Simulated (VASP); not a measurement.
A run of VASP 6.6.1:

File INCAR:

```
SYSTEM = N
  PREC = Accurate
  ENCUT = 520
  EDIFF = 1E-6
  ISMEAR = 0
  SIGMA = 0.05
  LREAL = .FALSE.
  LASPH = .TRUE.
  NELM = 150
  ALGO = Normal
  ISIF = 2
  LWAVE = .FALSE.
  LCHARG = .FALSE.
  ISPIN = 2
  MAGMOM = 3.18 3.18
  LORBIT = 11
  GGA = CA
  NBANDS = 16
```

The input KPOINTS:

```
Automatic mesh
0
G
  12 12 6
  0 0 0
```

File POSCAR:

```
N
1.0
    3.6290016496      0.0000000000      0.0000000000
   -1.8145008248      3.1428076190      0.0000000000
    0.0000000000      0.0000000000      5.9783500000
N
2
Direct
    0.3333333333      0.6666666667      0.2500000000
    0.6666666667      0.3333333333      0.7500000000
```

Potentials or basis: VASP PAW LDA potentials, release 64 (N).

Launch:

```bash
$ cat potpaw_LDA.64/N/POTCAR > POTCAR
$ mpirun -np 1 vasp_std > vasp.out
```

Hardware: 1 thread of AMD EPYC 7R43 64-Core Processor (Zen 3), with other jobs on the host.

**Question.** How long does it take, and how much memory?

**Answer.** Run time: 2.3 min on 1 thread of AMD EPYC 7R43 64-Core Processor (Zen 3) (shared host), peak memory 0.19 GiB. Counts: scf iterations 12, k points 76.
